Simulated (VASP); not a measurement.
LaInAu, 9 atoms in the cell. It takes space group P-62m (No. 189, hexagonal). Conventional cell: a = 7.721 Å, b = 7.721 Å, c = 4.259 Å, α = 90.00°, β = 90.00°, γ = 120.00°. La (site symmetry m2m) has 5 Au at 3.15 to 3.20 Å and 6 In at 3.37 to 3.51 Å and 6 La at 4.02 to 4.26 Å within 4.3 Å. In (site symmetry m2m) has 4 Au at 2.85 to 2.97 Å and 2 In at 3.29 Å and 6 La at 3.37 to 3.51 Å within 3.8 Å. Au (site symmetry -62m) has 6 In at 2.85 Å and 3 La at 3.20 Å within 3.8 Å. Within 3.9 Å of Au (site symmetry -6) lie 3 In at 2.97 Å and 6 La at 3.15 Å. 

| Item | Value |
| --- | --- |
| Program | VASP 6.6.1 |
| Task | single point |
| Functional | r2SCAN |
| Potentials or basis | VASP PAW PBE potentials, release 64 (La, In_d, Au) |
| Cutoff | 520 eV |
| k mesh | 5 × 5 × 8 |
| Occupations | fermi-dirac, width 0.1 eV |
| Spin | no spin polarisation |
| Dipole correction | no |
| Further INCAR settings | ALGO = Normal; EDIFF = 1e-07; NBANDS = 62 |

Potentials or basis: VASP PAW PBE potentials, release 64 (La, In_d, Au).

The run is started by

```console
$ cat potpaw_PBE.64/La/POTCAR potpaw_PBE.64/In_d/POTCAR potpaw_PBE.64/Au/POTCAR > POTCAR
$ cp INCAR.step1 INCAR
$ mpirun -np 1 vasp_std > vasp.out
$ cp INCAR.step2 INCAR
$ mpirun -np 1 vasp_std > vasp.out
```

Hardware: 1 thread of Intel Xeon 8259CL, on a shared host.

Problem. How long does it take, and how much memory?

Solution. Run time: 73 min on 1 thread of Intel Xeon 8259CL, on a shared host, peak memory 0.59 GiB. Counts: k points 25.
